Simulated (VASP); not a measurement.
# ZnO (P6_3mc) in VASP: a series of runs, part 2 of 2

VASP 6.6.1. Earlier steps stand in the parts before.

**3. Elastic constants, LDA**

This run uses another cell than the first one, of 10.89 Å³/atom.

Contents of INCAR:

```
SYSTEM = ZnO
PREC = Accurate ; ENCUT = 600
EDIFF = 1E-8 ; ISMEAR = 0
SIGMA = 0.01 ; LREAL = .False.
LASPH = .True. ; NELM = 100
ALGO = Normal ; ISIF = 3
LWAVE = .False. ; LCHARG = .False.
GGA = CA ; NBANDS = 26
IBRION = 6 ; NFREE = 2
POTIM = 0.015 ; NSW = 1
```

Contents of KPOINTS:

```
Automatic mesh
0
Gamma
  8 8 4
  0 0 0
```

Contents of POSCAR:

```
ZnO
1.0
    3.1446146194      0.0000000000      0.0000000000
   -1.5723073097      2.7233161456      0.0000000000
    0.0000000000      0.0000000000      5.0859507990
Zn O
2 2
Direct
    0.3333333333      0.6666666667      0.5003955813
    0.6666666667      0.3333333333      0.0003955813
    0.6666666667      0.3333333333      0.3786144187
    0.3333333333      0.6666666667      0.8786144187
```

Potentials or basis: VASP PAW LDA potentials, release 64 (Zn, O).

Run with:

```console
> cat potpaw_LDA.64/Zn/POTCAR potpaw_LDA.64/O/POTCAR > POTCAR
> mpirun -np 1 vasp_std > vasp.out
```

OUTCAR:

```text
SYSTEM = ZnO
   PREC = Accurate
   ENCUT = 600
   EDIFF = 1E-8
   ISMEAR = 0
   LREAL = .False.
   LASPH = .True.
   NELM = 100
   ISIF = 3
   GGA = CA
   IBRION = 6
   NFREE = 2
   POTIM = 0.015
   NSW = 1

 ion  position               nearest neighbor table
   1  0.333  0.667  0.500-   3 1.92   3 1.92   3 1.92   4 1.92
   2  0.667  0.333  0.000-   4 1.92   4 1.92   4 1.92   3 1.92
   3  0.667  0.333  0.379-   1 1.92   1 1.92   1 1.92   2 1.92
   4  0.333  0.667  0.879-   2 1.92   2 1.92   2 1.92   1 1.92

  LATTYP: Found a hexagonal cell.
 ALAT       =     3.1446146194
 C/A-ratio  =     1.6173526535

  Lattice vectors:

 A1 = (   3.1446146194,   0.0000000000,   0.0000000000)
 A2 = (  -1.5723073097,   2.7233161456,   0.0000000000)
 A3 = (   0.0000000000,   0.0000000000,   5.0859507990)

Analysis of symmetry for initial positions (statically):
=====================================================================
 Subroutine PRICEL returns:
 Original cell was already a primitive cell.

 Routine SETGRP: Setting up the symmetry group for a
 hexagonal supercell.

 Subroutine GETGRP returns: Found 12 space group operations
 (whereof  6 operations were pure point group operations)
 out of a pool of 24 trial point group operations.

The static configuration has the point symmetry C_3v.
 The point group associated with its full space group is C_6v.

Analysis of symmetry for dynamics (positions and initial velocities):
=====================================================================
 Subroutine PRICEL returns:
 Original cell was already a primitive cell.

 Routine SETGRP: Setting up the symmetry group for a
 hexagonal supercell.

 Subroutine GETGRP returns: Found 12 space group operations
 (whereof  6 operations were pure point group operations)
 out of a pool of 24 trial point group operations.

The dynamic configuration has the point symmetry C_3v.
 The point group associated with its full space group is C_6v.

 Subroutine INISYM returns: Found 12 space group operations
 (whereof  6 operations are pure point group operations),
 and found     1 'primitive' translations

----------------------------------------------------------------------------------------

                                     Primitive cell

  volume of cell :      43.5550

  direct lattice vectors                    reciprocal lattice vectors
     3.144614619  0.000000000  0.000000000     0.318003991  0.183599690  0.000000000
[... 251 lines left out ...]

[... ionic steps 4 to 18 ...]

--------------------------------------- Ionic step       19  -------------------------------------------

 number of electron      35.9999989 magnetization

------------------------ aborting loop because EDIFF is reached ----------------------------------------
[... 71 lines left out ...]
--------------------------------------- Ionic step       21  -------------------------------------------

 number of electron      35.9999991 magnetization

 Free energy of the ion-electron system (eV)
  ---------------------------------------------------
  ext. energy  EPLUGINS =         0.00000000
  ---------------------------------------------------
  free energy    TOTEN  =       -21.10480027 eV

  energy without entropy =      -21.10480027  energy(sigma->0) =      -21.10480027

 E-fermi :   1.8526     XC(G=0): -11.9419

 val. band max:        1.7492400451   @ k =   0.0000   0.0000   0.0000
 cond. band min:       2.6239323324   @ k =   0.0000   0.0000   0.0000
 fundamental gap:      0.8746922873
 Fermi energy:         1.8526053996

 k-point     1 :       0.0000    0.0000    0.0000
  band No.  band energies     occupation
      1     -16.8331      2.00000
      2     -15.9191      2.00000
      3      -4.7278      2.00000
      4      -4.5028      2.00000
      5      -4.5028      2.00000
      6      -4.4890      2.00000
[... 685 lines left out ...]
     25      15.7281      0.00000
     26      15.8481      0.00000

 [... further k-points ...]

------------------------ aborting loop because EDIFF is reached ----------------------------------------

  FORCE on cell =-STRESS in cart. coord.  units (eV):
  Direction    XX          YY          ZZ          XY          YZ          ZX
  --------------------------------------------------------------------------------------
  -------------------------------------------------------------------------------------
  Total        2.1671948      2.1671948      2.4733833      0.0000000     -0.0000000      0.0000000
  in kB       79.7206608     79.7206609     90.9838594      0.0000000     -0.0000000      0.0000000
  external PRESSURE =      83.4750604 kB  Pullay stress =       0.0000000 kB
[... 19 lines left out ...]
  FREE ENERGIE OF THE ION-ELECTRON SYSTEM (eV)
  ---------------------------------------------------
  free  energy   TOTEN  =       -21.1048002659 eV

  energy  without entropy=      -21.1048002659  energy(sigma->0) =      -21.10480027

 INTERNAL STRAIN TENSORS FROM STRAINED CELLS
 ============================================

 INTERNAL STRAIN TENSOR FOR ION    1 for displacements in x,y,z  (eV/Angst):
          X           Y           Z          XY          YZ          ZX
  --------------------------------------------------------------------------------
  x     0.00000     0.00000     0.00000   -10.23745     0.00000    -6.58036
  y   -10.27608    10.29960     0.00000    -0.00008    -6.57739    -0.00006
  z    -6.69597    -6.70195    13.10711    -0.00115    -0.00356    -0.00001

 INTERNAL STRAIN TENSORS FROM DISPLACED ATOMS
 ============================================

 INTERNAL STRAIN TENSOR FOR ION    1 for displacements in x,y,z  (eV/Angst):
          X           Y           Z          XY          YZ          ZX
  --------------------------------------------------------------------------------
  x    -0.00000     0.00000     0.00000   -10.24499    -0.00000    -6.57582
  y   -10.24499    10.24499     0.00000    -0.00000    -6.57582    -0.00000
  z    -6.67455    -6.67455    13.03423     0.00000     0.00000     0.00000

 INTERNAL STRAIN TENSOR FOR ION    4 for displacements in x,y,z  (eV/Angst):
          X           Y           Z          XY          YZ          ZX
  --------------------------------------------------------------------------------
  x     0.00000     0.00000     0.00000   -11.23300     0.00000     6.58351
  y   -11.23300    11.23300     0.00000     0.00000     6.58351     0.00000
  z     6.69315     6.69315   -13.04277     0.00000     0.00000     0.00000

 Eigenvectors and eigenvalues of the dynamical matrix
 ----------------------------------------------------

   1 f  =   17.811137 THz   111.910676 2PiTHz  594.115588 cm-1    73.660912 meV
             X         Y         Z           dx          dy          dz
     -0.000000  1.815544  2.544987     0.000000   -0.000000   -0.121573
      1.572307  0.907772  0.002012    -0.000000    0.000000    0.121573
      1.572307  0.907772  1.925614    -0.000000    0.000000   -0.696577
     -0.000000  1.815544  4.468590     0.000000   -0.000000    0.696577
[... 71 lines left out ...]
  12 f/i=    0.011121 THz     0.069874 2PiTHz    0.370950 cm-1     0.045992 meV
             X         Y         Z           dx          dy          dz
     -0.000000  1.815544  2.544987    -0.000000   -0.000000    0.634071
      1.572307  0.907772  0.002012    -0.000000   -0.000000    0.634071
      1.572307  0.907772  1.925614    -0.000000   -0.000000    0.312976
     -0.000000  1.815544  4.468590    -0.000000   -0.000000    0.312976

--------------------------------------------------------------------------------------------------------

 ELASTIC MODULI CONTR FROM IONIC RELAXATION (kBar)
 Direction    XX          YY          ZZ          XY          YZ          ZX
 --------------------------------------------------------------------------------
 XX       -1165.8813    431.2875    716.5020      0.0000     -0.0000      0.0000
 YY         431.2875  -1165.8813    716.5020     -0.0000      0.0000     -0.0000
 ZZ         716.5020    716.5020  -1397.7117      0.0000     -0.0000      0.0000
 XY           0.0000     -0.0000      0.0000   -798.5844      0.0000      0.0000
 YZ          -0.0000      0.0000     -0.0000      0.0000   -327.9745     -0.0000
 ZX           0.0000     -0.0000      0.0000      0.0000     -0.0000   -327.9744
 --------------------------------------------------------------------------------

 TOTAL ELASTIC MODULI (kBar)
 Direction    XX          YY          ZZ          XY          YZ          ZX
 --------------------------------------------------------------------------------
 XX        2361.8450   1709.6240   1575.8408      0.0000     -0.0000      0.0000
 YY        1709.6240   2361.8450   1575.8408     -0.0000      0.0000     -0.0000
 ZZ        1575.8408   1575.8408   2551.6092      0.0000     -0.0000      0.0000
 XY           0.0000     -0.0000      0.0000    326.1105      0.0000      0.0000
 YZ          -0.0000      0.0000     -0.0000      0.0000    306.6867     -0.0000
 ZX           0.0000     -0.0000      0.0000      0.0000     -0.0000    306.6867
 --------------------------------------------------------------------------------
```

OSZICAR:

```text
N       E                     dE             d eps       ncg     rms          rms(c)
DAV:   1     0.314433451313E+03    0.31443E+03   -0.19904E+04  1576   0.229E+03
DAV:   2     0.939860681124E+01   -0.30503E+03   -0.28705E+03  1626   0.447E+02
[... 265 lines left out ...]
DAV:   4    -0.211047958014E+02    0.80543E-04   -0.53512E-04  2584   0.571E-01    0.221E-02
DAV:   5    -0.211048014787E+02   -0.56773E-05   -0.20845E-04  1946   0.238E-01    0.246E-02
DAV:   6    -0.211048007932E+02    0.68549E-06   -0.10776E-05  2042   0.480E-02    0.963E-03
DAV:   7    -0.211048002762E+02    0.51699E-06   -0.23248E-06  2474   0.240E-02    0.260E-03
DAV:   8    -0.211048002642E+02    0.12084E-07   -0.46994E-07  2150   0.143E-02    0.811E-04
DAV:   9    -0.211048002659E+02   -0.17053E-08   -0.64476E-08  1832   0.224E-03
  21 F= -.21104800E+02 E0= -.21104800E+02  d E =-.174736E-50
```

stdout:

```text
POSCAR found type information on POSCAR ZnO
 POSCAR found :  2 types and       4 ions
 scaLAPACK will be used
 LDA part: xc-table for (Slater(with rela. corr.)+CA(PZ))
 , standard interpolation
 POSCAR, INCAR and KPOINTS ok, starting setup
 FFT: planning ... GRIDC
 FFT: planning ... GRID_SOFT
 FFT: planning ... GRID
 WAVECAR not read
 entering main loop
 Found     4 degrees of freedom:
 Adding 6 more for cell shape distortion
 Finite differences POTIM= 0.01500 DOF=  10
 bond charge predicted
 Finite differences progress:
 bond charge predicted
 Finite differences progress:
 bond charge predicted
 Finite differences progress:
 bond charge predicted
 Finite differences progress:
 bond charge predicted
 Finite differences progress:
 bond charge predicted
 Finite differences progress:
 bond charge predicted
 Finite differences progress:
 bond charge predicted
 Finite differences progress:
 bond charge predicted
 Finite differences progress:
 bond charge predicted
 Finite differences progress:
 bond charge predicted
 Finite differences progress:
 bond charge predicted
 Finite differences progress:
 bond charge predicted
 Finite differences progress:
 bond charge predicted
 Finite differences progress:
 bond charge predicted
 Finite differences progress:
 bond charge predicted
 Finite differences progress:
 bond charge predicted
 Finite differences progress:
 bond charge predicted
 Finite differences progress:
 bond charge predicted
 Finite differences progress:
 bond charge predicted
 Finite differences progress:
```

It took 20 min on 1 thread of Intel Xeon Platinum 8488C (Sapphire Rapids), shared host; peak memory 0.35 GiB.

Results:

| Item | Value |
| --- | --- |
| Voigt bulk modulus | 197 GPa |
| Highest phonon frequency at Γ, LO-TO splitting left out | 594 cm⁻¹ |

Phonon frequencies in cm⁻¹ (negative: imaginary):
```
              q point                              frequencies
(0.000, 0.000, 0.000)  0 0 0 80 80 273 435 453 453 489 489 594
```

Elastic tensor in Voigt notation (GPa, in the Cartesian axes of the cell as first typed):
```
245 179 166   0   0   0
179 245 166   0   0   0
166 166 263   0   0   0
  0   0   0  31   0   0
  0   0   0   0  31   0
  0   0   0   0   0  33
```

Clamped-ion elastic tensor (GPa):
```
361 136  94   0   0   0
136 361  94   0   0   0
 94  94 403   0   0   0
  0   0   0  63   0   0
  0   0   0   0  63   0
  0   0   0   0   0 112
```

Pressure term: the cell is under a pressure of 8.3 GPa, the mean of the first three numbers on the first "in kB" line of OUTCAR. That line isn't among those quoted here. By convention, VASP's IBRION = 6 tables give the curvature of the energy in logarithmic strain, while the moduli and stability follow from the slopes of stress against strain. In a stressed cell the two differ by the pressure in the nine constants of the upper-left block (C11, C12, …, C33). So 8.3 GPa was added to those nine, and the others, such as C44, are unchanged. That makes C11 245 GPa in place of 236, and the Voigt bulk modulus 197 GPa in place of 189. The table in the OUTCAR excerpt is as VASP printed it.

Caveat: the cell is under stress, which shifts elastic constants.
